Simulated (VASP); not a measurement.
# Al16SiH4 in VASP: notebook

Al16SiH4 is run at these levels: PBE+D3(BJ); tasks: single point.

All numbers are computed with VASP 6.6.1; they aren't measurements. Logs are shortened: lines on timing, memory, paths and dates and some standing lists are left out, and cuts for length are marked.

## Step 1: The cell of the first run

The cell holds a slab with vacuum, 21 atoms: a = 5.728 Å, b = 5.728 Å, c = 20.015 Å, α = 90.00°, β = 90.00°, γ = 60.00°.

## Step 2: Single point, PBE+D3(BJ)

File INCAR:

```
  PREC = Accurate
  ENCUT = 400
  EDIFF = 1E-6
  ISMEAR = 0
  SIGMA = 0.1
  LREAL = False
  LASPH = True
  NELM = 120
  ALGO = Normal
  ISIF = 2
  LWAVE = False
  LCHARG = False
  GGA = PE
  IVDW = 12
  NBANDS = 44
  GGA_COMPAT = False
  NELMDL = -8
```

File KPOINTS:

```
regular mesh
0
Gamma
  3 3 1
```

File POSCAR:

```
Al16SiH4
1.0
    5.7275650000      0.0000000000      0.0000000000
    2.8637820000      4.9602170000      0.0000000000
    0.0000000000      0.0000000000     20.0148060000
Al Si H
16 1 4
Direct
    0.0000000000      0.0000000000      0.0499630124
    0.4999999127      0.0000000000      0.0499630124
    0.0000000504      0.4999998992      0.0499630124
    0.5000001377      0.4999998992      0.0499630124
    0.1664237705      0.1668203226      0.1650996267
    0.6662553456      0.1672247404      0.1663119293
    0.1671579013      0.6664240698      0.1663249197
    0.6664183457      0.6668446159      0.1663553971
   -0.1651775543      0.3328368497      0.2819334347
    0.3331449551      0.3333331989      0.2819260402
   -0.1668431786      0.8336675593      0.2825343398
    0.3329136757      0.8344745804      0.2819894432
   -0.0033530596     -0.0000629005      0.3989666950
    0.5022875674     -0.0024504976      0.3989482086
   -0.0006793638      0.5031793972      0.3988918504
    0.4991346207      0.5001075558      0.4041344693
    0.4972208831      0.5015685806      0.5290156197
    0.8309641508      0.8326006705      0.4498541230
    0.5726648941      0.2296147527      0.5571911114
    0.6932638705      0.5781924460      0.5568772438
    0.2241735492      0.6987684208      0.5565159113
```

Potentials or basis: VASP PAW PBE potentials, release 64 (Al, Si, H).

The run is started by

```sh
$ cat potpaw_PBE.64/Al/POTCAR potpaw_PBE.64/Si/POTCAR potpaw_PBE.64/H/POTCAR > POTCAR
$ mpirun -np 1 vasp_std > vasp.out
```

OUTCAR:

```text
PREC = Accurate
   ENCUT = 400
   EDIFF = 1E-6
   ISMEAR = 0
   LREAL = False
   LASPH = True
   NELM = 120
   ISIF = 2
   GGA = PE
   IVDW = 12
   NELMDL = -8
 IVDW          = 12

 ion  position               nearest neighbor table
   1  0.000  0.000  0.050-   5 2.84   7 2.86   6 2.86   2 2.86   4 2.86   3 2.86   3 2.86   2 2.86
                             4 2.86
   2  0.500  0.000  0.050-   5 2.84   8 2.86   6 2.86   1 2.86   3 2.86   4 2.86   4 2.86   1 2.86
                             3 2.86
   3  0.000  0.500  0.050-   5 2.84   7 2.86   8 2.86   4 2.86   2 2.86   1 2.86   1 2.86   4 2.86
                             2 2.86
   4  0.500  0.500  0.050-   6 2.85   7 2.85   8 2.86   3 2.86   1 2.86   2 2.86   2 2.86   3 2.86
                             1 2.86
   5  0.166  0.167  0.165-   3 2.84   1 2.84   2 2.84   9 2.86  12 2.86  10 2.86   6 2.86   7 2.86
                             8 2.86   8 2.86   7 2.86   6 2.86
   6  0.666  0.167  0.166-  10 2.84   9 2.85   4 2.85  11 2.85   2 2.86   1 2.86   7 2.86   8 2.86
                             5 2.86   5 2.86   8 2.87   7 2.87
   7  0.167  0.666  0.166-  10 2.84  12 2.85   4 2.85  11 2.86   1 2.86   3 2.86   6 2.86   8 2.86
                             5 2.86   5 2.86   8 2.87   6 2.87
   8  0.666  0.667  0.166-  12 2.84   9 2.85  11 2.85   2 2.86   4 2.86   3 2.86   7 2.86   6 2.86
                             5 2.86   5 2.86   6 2.87   7 2.87
   9  0.835  0.333  0.282-   8 2.85   6 2.85  12 2.85  10 2.86   5 2.86  11 2.86  11 2.86  13 2.87
                            15 2.87  10 2.87  12 2.87  16 2.96
  10  0.333  0.333  0.282-   7 2.84   6 2.84   9 2.86  12 2.86  11 2.86   5 2.86  11 2.86  15 2.87
                            12 2.87   9 2.87  14 2.87  16 2.95
  11  0.833  0.834  0.283-  13 2.85  15 2.85  14 2.85   8 2.85   6 2.85   7 2.86  10 2.86  12 2.86
                             9 2.86   9 2.86  12 2.86  10 2.86
  12  0.333  0.834  0.282-   8 2.84   7 2.85   9 2.85  10 2.86   5 2.86  11 2.86  14 2.86  11 2.86
                            10 2.87   9 2.87  13 2.87  16 2.95
  13  0.997  1.000  0.399-  18 1.94  15 2.84  14 2.84  11 2.85  16 2.86   9 2.87  16 2.87  12 2.87
                            14 2.89  15 2.89
  14  0.502  0.998  0.399-  18 1.92  13 2.84  15 2.84  11 2.85  16 2.86  12 2.86  16 2.87  10 2.87
                            15 2.89  13 2.89
  15  0.999  0.503  0.399-  18 1.93  13 2.84  14 2.84  11 2.85  16 2.86  10 2.87   9 2.87  16 2.88
                            14 2.89  13 2.89
  16  0.499  0.500  0.404-  17 2.50  15 2.86  13 2.86  14 2.86  14 2.87  13 2.87  15 2.88  10 2.95
                            12 2.95   9 2.96
  17  0.497  0.502  0.529-  20 1.50  19 1.50  21 1.50  16 2.50
  18  0.831  0.833  0.450-  14 1.92  15 1.93  13 1.94
  19  0.573  0.230  0.557-  17 1.50
  20  0.693  0.578  0.557-  17 1.50
  21  0.224  0.699  0.557-  17 1.50

  LATTYP: Found a hexagonal cell.
 ALAT       =     5.7275649303
 C/A-ratio  =     3.4944703803

  Lattice vectors:

 A1 = (  -2.8637820000,  -4.9602170000,   0.0000000000)
 A2 = (   5.7275650000,   0.0000000000,   0.0000000000)
 A3 = (   0.0000000000,   0.0000000000,  20.0148060000)

Analysis of symmetry for initial positions (statically):
=====================================================================
 Subroutine PRICEL returns:
 Original cell was already a primitive cell.

 Routine SETGRP: Setting up the symmetry group for a
 hexagonal supercell.

 Subroutine GETGRP returns: Found  1 space group operations
 (whereof  1 operations were pure point group operations)
 out of a pool of 24 trial point group operations.

The static configuration has the point symmetry C_1 .

Analysis of symmetry for dynamics (positions and initial velocities):
=====================================================================
 Subroutine PRICEL returns:
 Original cell was already a primitive cell.

 Routine SETGRP: Setting up the symmetry group for a
 hexagonal supercell.

 Subroutine GETGRP returns: Found  1 space group operations
 (whereof  1 operations were pure point group operations)
 out of a pool of 24 trial point group operations.

The dynamic configuration has the point symmetry C_1 .

 Subroutine INISYM returns: Found  1 space group operations
 (whereof  1 operations are pure point group operations),
 and found     1 'primitive' translations

----------------------------------------------------------------------------------------

                                     Primitive cell

  volume of cell :     568.6199

  direct lattice vectors                    reciprocal lattice vectors
     5.727565000  0.000000000  0.000000000     0.174594265 -0.100802024  0.000000000
     2.863782000  4.960217000  0.000000000     0.000000000  0.201604083  0.000000000
     0.000000000  0.000000000 20.014806000     0.000000000  0.000000000  0.049963012

  length of vectors
     5.727565000  5.727564930 20.014806000     0.201604081  0.201604083  0.049963012

  position of ions in fractional coordinates (direct lattice)
     0.000000000  0.000000000  0.049963012
     0.499999913  0.000000000  0.049963012
     0.000000050  0.499999899  0.049963012
     0.500000138  0.499999899  0.049963012
     0.166423771  0.166820323  0.165099627
     0.666255346  0.167224740  0.166311929
[... 13 lines left out ...]
     0.693263870  0.578192446  0.556877244
     0.224173549  0.698768421  0.556515911

  ion indices of the primitive-cell ions
   primitive index   ion index
                 1           1
                 2           2
                 3           3
                 4           4
                 5           5
                 6           6
[... 13 lines left out ...]
                20          20
                21          21

----------------------------------------------------------------------------------------

 KPOINTS: regular mesh

Automatic generation of k-mesh.
 Grid dimensions read from file:
 generate k-points for:    3    3    1

 Generating k-lattice:

  Cartesian coordinates                     Fractional coordinates (reciprocal lattice)
     0.058198088 -0.033600675  0.000000000     0.333333333  0.000000000  0.000000000
     0.000000000  0.067201361  0.000000000     0.000000000  0.333333333  0.000000000
     0.000000000  0.000000000  0.049963012     0.000000000  0.000000000  1.000000000

  Length of vectors
     0.067201360  0.067201361  0.049963012

  Shift w.r.t. Gamma in fractional coordinates (k-lattice)
     0.000000000  0.000000000  0.000000000

 Subroutine IBZKPT returns following result:
 ===========================================

 Found      5 irreducible k-points:

 Following reciprocal coordinates:
            Coordinates               Weight
  0.000000  0.000000  0.000000      1.000000
  0.333333  0.000000  0.000000      2.000000
  0.333333  0.333333  0.000000      2.000000
  0.000000  0.333333  0.000000      2.000000
 -0.333333  0.333333  0.000000      2.000000
   k-points           NKPTS =      5   k-points in BZ     NKDIM =      5   number of bands    NBANDS=     44
   number of dos      NEDOS =    301   number of ions     NIONS =     21
   total plane-waves  NPLWV = 224000
   dimension x,y,z NGX =    40 NGY =   40 NGZ =  140
   dimension x,y,z NGXF=    80 NGYF=   80 NGZF=  280
   ions per type =              16   1   4
   NGX,Y,Z   is equivalent  to a cutoff of  11.61, 11.61, 11.63 a.u.
   NGXF,Y,Z  is equivalent  to a cutoff of  23.22, 23.22, 23.26 a.u.
 SYSTEM =  unknown system
   PREC   = accura    normal or accurate (medium, high low for compatibility)
   ISTART =      0    job   : 0-new  1-cont  2-samecut
   ICHARG =      2    charge: 1-file 2-atom 10-const
   ISPIN  =      1    spin polarized calculation?
   LNONCOLLINEAR =      F non collinear calculations
   LSORBIT =      F    spin-orbit coupling
   LASPH  =      T    aspherical Exc in radial PAW
   ENCUT  =  400.0 eV  29.40 Ry    5.42 a.u.   9.34  9.34 32.64*2*pi/ulx,y,z
   NELM   =    120;   NELMIN=  2; NELMDL= -8     # of ELM steps
   EDIFF  = 0.1E-05   stopping-criterion for ELM
   LREAL  =      F    real-space projection
   EDIFFG = 0.1E-04   stopping-criterion for IOM
   NSW    =      0    number of steps for IOM
   IBRION =     -1    ionic relax: 0-MD 1-quasi-New 2-CG
   NFREE  =      0    steps in history (QN), initial steepest desc. (CG)
   ISIF   =      2    stress and relaxation
   ISYM   =      2    0-nonsym 1-usesym 2-fastsym
   POTIM  = 0.5000    time-step for ionic-motion
   TEBEG  =    0.0;   TEEND  =   0.0 temperature during run
   PSTRESS=    0.0 pullay stress
   NELECT =      56.0000    total number of electrons
   NUPDOWN=      -1.0000    fix difference up-down
   EMIN   =  10.00;   EMAX   =-10.00  energy-range for DOS
   EFERMI =   0.00;   METHOD = LEGACY
   ISMEAR =     0;   SIGMA  =   0.10  broadening in eV -4-tet -1-fermi 0-gaus
   EFERMI_NEDOS =   21; number of points for ismear=-14 and -15
   IALGO  =     38    algorithm
   IMIX   =      4    mixing-type and parameters
     AMIX     =   0.40;   BMIX     =  1.00
     AMIX_MAG =   1.60;   BMIX_MAG =  1.00
  volume/ion in A,a.u.               =      27.08       182.73
  Fermi-wavevector in a.u.,A,eV,Ry     =   0.756015  1.428660  7.776518  0.571558
  Thomas-Fermi vector in A             =   1.854039
   LORBIT       =      0    0 simple, 1 ext, 2 COOP (PROOUT), +10 PAW based schemes
   GGA     = PE    functional components
   LHFCALC =     F    Hartree Fock is set to
   AEXX    =    0.0000 exact exchange contribution
   IVDW    =    12    specifies the selected vdW correction
   LEPSILON=     F    determine dielectric tensor
   LRPA    =     F    only Hartree local field effects (RPA)
 non-spin polarized calculation
 Gauss-broadening in eV      SIGMA  =   0.10
  energy-cutoff  :      400.00
  volume of cell :      568.62
 maximum number of plane-waves:     10337
 NGX is ok and might be reduce to    40

 number of electron      56.0000003 magnetization

 Free energy of the ion-electron system (eV)
  ---------------------------------------------------
  ext. energy  EPLUGINS =         0.00000000
  ---------------------------------------------------
  free energy    TOTEN  =       -75.72898855 eV

  energy without entropy =      -75.70642275  energy(sigma->0) =      -75.71770565

 E-fermi :   1.7628     XC(G=0):  -6.3198

 val. band max:        1.6620644868   @ k =   0.0000   0.0000   0.0000
 cond. band min:       1.7823439803   @ k =   0.0000   0.0000   0.0000
 fundamental gap:      0.1202794935
 Fermi energy:         1.7627513679

 k-point     1 :       0.0000    0.0000    0.0000
  band No.  band energies     occupation
      1      -8.9622      2.00000
      2      -8.0747      2.00000
      3      -6.9873      2.00000
      4      -6.2571      2.00000
      5      -4.5912      2.00000
      6      -3.3922      2.00000
[... 32 lines left out ...]
     39       4.1509      0.00000
     40       4.1530      0.00000

 k-point     2 :       0.3333    0.0000    0.0000
  band No.  band energies     occupation
      1      -8.3023      2.00000
      2      -7.4661      2.00000
      3      -6.7452      2.00000
      4      -6.3273      2.00000
      5      -5.9221      2.00000
      6      -5.2900      2.00000
[... 32 lines left out ...]
     39       4.1833      0.00000
     40       4.5360      0.00000

 k-point     3 :       0.3333    0.3333    0.0000
  band No.  band energies     occupation
      1      -8.3023      2.00000
      2      -7.4662      2.00000
      3      -6.7452      2.00000
      4      -6.3272      2.00000
      5      -5.9223      2.00000
      6      -5.2883      2.00000
[... 32 lines left out ...]
     39       4.1800      0.00000
     40       4.5368      0.00000

 k-point     4 :       0.0000    0.3333    0.0000
  band No.  band energies     occupation
      1      -8.3023      2.00000
      2      -7.4666      2.00000
      3      -6.7453      2.00000
      4      -6.3268      2.00000
      5      -5.9211      2.00000
      6      -5.2896      2.00000
[... 32 lines left out ...]
     39       4.1829      0.00000
     40       4.5360      0.00000

 k-point     5 :      -0.3333    0.3333    0.0000
  band No.  band energies     occupation
      1      -7.1125      2.00000
      2      -7.0155      2.00000
      3      -6.9432      2.00000
      4      -6.7450      2.00000
      5      -6.3809      2.00000
      6      -5.9009      2.00000
[... 32 lines left out ...]
     39       4.7050      0.00000
     40       5.0270      0.00000
 [bands above 40 left out]

------------------------ aborting loop because EDIFF is reached ----------------------------------------

 Edisp (eV)   -4.51768

 E8    (eV) :    -2.0329

  FORCE on cell =-STRESS in cart. coord.  units (eV):
  Direction    XX          YY          ZZ          XY          YZ          ZX
  --------------------------------------------------------------------------------------
  -------------------------------------------------------------------------------------
  Total     -10.16067   -10.18985    -0.42533     0.01442    -0.00637     0.02017
  in kB     -28.62930   -28.71152    -1.19843     0.04064    -0.01794     0.05684
  external pressure =      -19.51 kB  Pullay stress =        0.00 kB

 VOLUME and BASIS-vectors are now :
 -----------------------------------------------------------------------------
  energy-cutoff  :      400.00
  volume of cell :      568.62
      direct lattice vectors                 reciprocal lattice vectors
     5.727565000  0.000000000  0.000000000     0.174594265 -0.100802024  0.000000000
     2.863782000  4.960217000  0.000000000     0.000000000  0.201604083  0.000000000
     0.000000000  0.000000000 20.014806000     0.000000000  0.000000000  0.049963012

 POSITION                                       TOTAL-FORCE (eV/Angst)
 -----------------------------------------------------------------------------------
      0.00000      0.00000      1.00000         0.066344      0.047185      0.000901
      2.86378      0.00000      1.00000        -0.072896      0.034416      0.005069
      1.43189      2.48011      1.00000         0.008845     -0.080220      0.004746
      4.29567      2.48011      1.00000        -0.002319     -0.000073     -0.008220
      1.43094      0.82747      3.30444         0.000817     -0.000719     -0.000867
      4.29492      0.82947      3.32870         0.000044     -0.000955      0.000713
[... 13 lines left out ...]
      5.62653      2.86796     11.14579        -0.001605     -0.003693     -0.003423
      3.28509      3.46604     11.13856         0.006486     -0.003332     -0.005286
 -----------------------------------------------------------------------------------
    total drift:                                0.000066     -0.000014     -0.000358

  FREE ENERGIE OF THE ION-ELECTRON SYSTEM (eV)
  ---------------------------------------------------
  free  energy   TOTEN  =       -80.2466719917 eV

  energy  without entropy=      -80.2241061950  energy(sigma->0) =      -80.23538909
```

Run time: 4.5 min. Hardware: 1 thread of Intel Xeon 8481C, shared host; peak memory 0.55 GiB.

What came out:

* Free energy: -80.2467 eV
* Largest force: 0.081 eV/Å
* Band gap on the k mesh: zero (bands 28 and 29 overlap by 0.67 eV)
* Dispersion energy per atom: -0.215 eV

Forces on the atoms (eV/Å):
```
Al   0.066  0.047  0.001
Al  -0.073  0.034  0.005
Al   0.009 -0.080  0.005
Al  -0.002  0.000 -0.008
Al   0.001 -0.001 -0.001
Al   0.000 -0.001  0.001
Al  -0.002  0.001  0.000
Al   0.001  0.000  0.000
Al   0.000 -0.001  0.000
Al  -0.004 -0.002  0.000
Al   0.001 -0.001  0.002
Al  -0.001  0.004 -0.002
Al  -0.001  0.002 -0.002
Al  -0.001 -0.001 -0.003
Al  -0.002 -0.001 -0.002
Al   0.002 -0.003  0.007
Si  -0.001  0.002  0.014
H    0.002  0.001  0.000
H    0.000  0.006 -0.009
H   -0.002 -0.004 -0.003
H    0.006 -0.003 -0.005
```

Caveat: the k points lie up to 0.42 Å⁻¹ apart, too coarse for converged energies and pressures of a metal; there is no dipole correction, which matters where the two faces differ.

## Step 3: Single point, PBE+D3(BJ)

File INCAR:

```
ALGO = Normal ; EDIFF = 1E-6
ENCUT = 400 ; GGA = PE
GGA_COMPAT = False ; ISIF = 2
ISMEAR = 0 ; IVDW = 12
LASPH = True ; LCHARG = False
LREAL = False ; LWAVE = False
NBANDS = 44 ; NELM = 120
NELMDL = -8 ; PREC = Accurate
SIGMA = 0.1
```

File KPOINTS:

```
k-points
0
Gamma
  3 3 1
```

File POSCAR:

```
Al16SiH4
1.0
    5.7275650000      0.0000000000      0.0000000000
    2.8637820000      4.9602170000      0.0000000000
    0.0000000000      0.0000000000     20.0148060000
Al Si H
16 1 4
Direct
    0.0000000000      0.0000000000      0.0499630100
    0.4999999900      0.0000000000      0.0499630100
    0.0000000500      0.4999999700      0.0499630100
    0.5000000500      0.4999999700      0.0499630100
    0.1664237772      0.1668204106      0.1650996199
    0.6662552718      0.1672247803      0.1663119400
    0.1671578772      0.6664241358      0.1663249167
    0.6664182875      0.6668446937      0.1663554248
   -0.1651775584      0.3328367593      0.2819334117
    0.3331448795      0.3333332886      0.2819260441
   -0.1668431224      0.8336675747      0.2825343612
    0.3329136021      0.8344746242      0.2819894185
   -0.0033530422     -0.0000630028      0.3989666844
    0.5022875404     -0.0024504822      0.3989482275
   -0.0006792754      0.5031793297      0.3988918709
    0.4991347176      0.5001075217      0.4041344522
    0.4972208886      0.5015686251      0.5290156388
    0.8309642498      0.8326006036      0.4498541321
    0.5726649656      0.2296147493      0.5571911130
    0.6932638836      0.5781924587      0.5568772197
    0.2241735652      0.6987684783      0.5565158941
```

Potentials or basis: VASP PAW PBE potentials, release 64 (Al, Si, H).

The run is started by

```sh
$ cat potpaw_PBE.64/Al/POTCAR potpaw_PBE.64/Si/POTCAR potpaw_PBE.64/H/POTCAR > POTCAR
$ mpirun -np 1 vasp_std > vasp.out
```

It took 5.7 min on 1 thread of Intel Xeon 8481C, shared host; peak memory 0.54 GiB.

The run converged. Its results:

```
Free energy                : -80.2467 eV
Largest force              : 0.081 eV/Å
Band gap on the k mesh     : zero (bands 28 and 29 overlap by 0.67 eV)
Dispersion energy per atom : -0.215 eV
```

Forces on the atoms (eV/Å):
```
Al   0.066  0.047  0.001
Al  -0.073  0.034  0.005
Al   0.009 -0.080  0.005
Al  -0.002  0.000 -0.008
Al   0.001 -0.001 -0.001
Al   0.000 -0.001  0.001
Al  -0.002  0.001  0.000
Al   0.001  0.000  0.000
Al   0.000 -0.001  0.000
Al  -0.004 -0.002  0.000
Al   0.001 -0.001  0.002
Al  -0.001  0.004 -0.002
Al  -0.001  0.002 -0.002
Al  -0.001 -0.001 -0.003
Al  -0.002 -0.001 -0.002
Al   0.002 -0.003  0.007
Si  -0.001  0.002  0.014
H    0.002  0.001  0.000
H    0.000  0.006 -0.009
H   -0.002 -0.004 -0.003
H    0.006 -0.003 -0.005
```

Levels at points of the mesh, in eV from the Fermi level:
```csv
k point,band 25,band 26,band 27,band 28,band 29,band 30,band 31,band 32
"(0.00, 0.00, 0.00)",-1.93,-1.93,-1.23,-1.04,-0.10,-0.10,0.02,0.13
```

Caveat: the k points lie up to 0.42 Å⁻¹ apart, too coarse for converged energies and pressures of a metal; there is no dipole correction, which matters where the two faces differ.

The gap in the log of VASP goes by the Fermi energy; the results here count the filled bands.